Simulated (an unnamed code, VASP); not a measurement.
## One calculation of BN, two programs

```
B N
1.0
     0.00000    1.78994    1.78994
     1.78994    0.00000    1.78994
     1.78994    1.78994    0.00000
B N
1 1
Direct
  0.00000 0.00000 0.00000
  0.25000 0.25000 0.25000
```

Alike in both runs: task relaxation of cell and atoms; functional LDA; k mesh 12 × 12 × 12; occupations gaussian, width 0.02 eV; no spin polarisation.

|  | VASP | unnamed code |
| --- | --- | --- |
| version | VASP 6.6.1 | unnamed code |
| potentials or method | VASP PAW LDA potentials, release 64 (B, N), cutoff 600 eV | scalar-relativistic, plane waves, PAW |
| valence electrons in the cell | 8 | 8 |

|  | VASP | unnamed code | unnamed code less VASP |
| --- | --- | --- | --- |
| gap on the k mesh at the Fermi level, each at its own relaxed structure (eV) | 4.38 | 4.39 | +0.014 |
| relaxed volume (Å³/atom) | 5.75 | 5.73 | -0.014 |
| relaxed cell length with the largest relative difference (Å) | 2.533 | 2.531 | -0.0020 |

LDA's correlation is that of Perdew and Zunger in VASP and of Perdew and Wang (1992) in the unnamed code.

Run times:

- unnamed code: 1.3 s of wall time on 2 threads of an AMD EPYC 7R43 (Zen 3), started by `dft run input.yaml --threads 2 --pin off --max-ram 6144MiB --backend cpu --events-out ev --progress --plain --runs-dir out`.

Each time is that of a single run on a host shared with other jobs, which can slow it. The unnamed code's time covers its whole relaxation, of 2 steps. The unnamed code was a development build.
